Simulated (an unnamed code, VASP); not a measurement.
One calculation of InP, two programs

INCAR

```
SYSTEM = InP
ALGO = Normal
EDIFF = 1E-6
ENCUT = 520
GGA = CA
ISIF = 2
ISMEAR = 0
LASPH = .TRUE.
LCHARG = .TRUE.
LELF = .TRUE.
LREAL = .FALSE.
LVHAR = .TRUE.
LWAVE = .FALSE.
NBANDS = 16
NELM = 100
PREC = Accurate
SIGMA = 0.05
```

File KPOINTS:

```
k-points
0
G
  12 12 12
  0 0 0
```

File POSCAR:

```
InP
1.0
    0.0000000000      3.2297616730      2.6923655160
    2.6923655160      0.0000000000      2.6923655160
    2.6923655160      3.2297616730      0.0000000000
In P
1 1
Direct
    0.0000000000      0.0000000000      0.0000000000
    0.7500000000      0.7500000000      0.7500000000
```

Input for the unnamed code:

```yaml
crystal:
  lattice:
    - [0.0, 3.229761673, 2.692365516]
    - [2.692365516, 0.0, 2.692365516]
    - [2.692365516, 3.229761673, 0.0]
  atoms:
    - { symbol: In, position: [0.0, 0.0, 0.0] }
    - { symbol: P, position: [0.75, 0.75, 0.75] }
basis:
  ecutwfc: 420
kpoints:
  mp_grid: { grid: [12, 12, 12] }
hamiltonian:
  xc: lda
  pseudopotentials: { kind: paw, paw: { folder: soft_1 } }
scf:
  occupations: { method: gaussian, width: 0.05 }
output:
  forces: true
  stress: true
  eigenvalues: true
```

Alike in both runs: task single point; functional LDA; k mesh 12 × 12 × 12; occupations gaussian, width 0.05 eV; no spin polarisation.

```csv
,VASP,unnamed code
version,VASP 6.6.1,unnamed code
potentials or method,"VASP PAW LDA potentials, release 64 (In_d, P), cutoff 520 eV","scalar-relativistic, plane waves, PAW"
valence electrons in the cell,18,18
```

|  | VASP | unnamed code | unnamed code less VASP |
| --- | --- | --- | --- |
| gap on the k mesh at the Fermi level (eV) | 0.30 | 0.26 | -0.032 |
| least direct gap on the mesh (eV) | 0.30 | 0.26 | -0.032 |
| pressure (GPa) | 3.5 | 3.5 | -0.02 |
| traceless stress, the component that is largest in VASP (GPa) | -7.30 | -7.30 | -0.008 |

LDA's correlation is that of Perdew and Zunger in VASP and of Perdew and Wang (1992) in the unnamed code.

Cost of the runs:

- unnamed code: 5.4 s of wall time on 1 thread of an Intel Xeon 6975P-C (Granite Rapids), started by `dft run input.yaml --threads 1 --pin off --max-ram 2048MiB --backend cpu --events-out ev --progress --plain --runs-dir out`.

Each run was timed once on a shared host, so it is rough. A run may also have computed things that aren't shown. The unnamed code was a development build.
